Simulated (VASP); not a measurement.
Wanted: the native input for a VASP 6.6.1 run.

| Item | Value |
| --- | --- |
| Task | single point |
| Functional | r2SCAN |
| Potentials or basis | VASP PAW PBE potentials, release 64 (K_sv, F) |
| Cutoff | 660 eV |
| k mesh | 8 × 8 × 8 |
| Occupations | gaussian, width 0.02 eV |
| Spin | no spin polarisation |
| Dipole correction | no |
| Further INCAR settings | ALGO = Normal; EDIFF = 1e-06; NBANDS = 15 |

KF:

```
CELL_PARAMETERS angstrom
0.00000 2.65329 2.65329
2.65329 0.00000 2.65329
2.65329 2.65329 0.00000
ATOMIC_POSITIONS crystal
K 0.00000 0.00000 0.00000
F 0.50000 0.50000 0.50000
```

The input as run:

POSCAR

```
KF
1.0
    0.0000000000      2.6532857073      2.6532857073
    2.6532857073      0.0000000000      2.6532857073
    2.6532857073      2.6532857073      0.0000000000
K F
1 1
Direct
    0.0000000000      0.0000000000      0.0000000000
    0.5000000000      0.5000000000      0.5000000000
```

INCAR.step1

```
SYSTEM = KF
  ALGO = Normal
  EDIFF = 1E-5
  ENCUT = 660
  GGA = PE
  GGA_COMPAT = .FALSE.
  ISMEAR = 0
  LASPH = .TRUE.
  LCHARG = .FALSE.
  LREAL = .FALSE.
  LWAVE = .TRUE.
  NBANDS = 15
  NELM = 120
  PREC = Accurate
  SIGMA = 0.02
```

INCAR.step2

```
SYSTEM = KF
  ALGO = Normal
  EDIFF = 1E-6
  ENCUT = 660
  GGA_COMPAT = .FALSE.
  ISIF = 2
  ISMEAR = 0
  ISTART = 1
  LASPH = .TRUE.
  LCHARG = .FALSE.
  LMIXTAU = .TRUE.
  LREAL = .FALSE.
  LWAVE = .FALSE.
  METAGGA = R2SCAN
  NBANDS = 15
  NELM = 120
  PREC = Accurate
  SIGMA = 0.02
```

KPOINTS

```
k-points
0
G
  8 8 8
  0 0 0
```

Potentials or basis: VASP PAW PBE potentials, release 64 (K_sv, F).

The run is started by

```console
$ cat potpaw_PBE.64/K_sv/POTCAR potpaw_PBE.64/F/POTCAR > POTCAR
$ cp INCAR.step1 INCAR
$ mpirun -np 1 vasp_std > vasp.out
$ cp INCAR.step2 INCAR
$ mpirun -np 1 vasp_std > vasp.out
```

It gave:

| Item | Value |
| --- | --- |
| Pressure | 0.2 GPa |
| Band gap on the k mesh | 6.95 eV |

Caveat: the PAW data sets were made with another functional, which shifts forces and pressure a little.

It took 84 s on 1 thread of Intel(R) Xeon(R) Processor (Emerald Rapids) (shared host), peak memory 0.19 GiB.
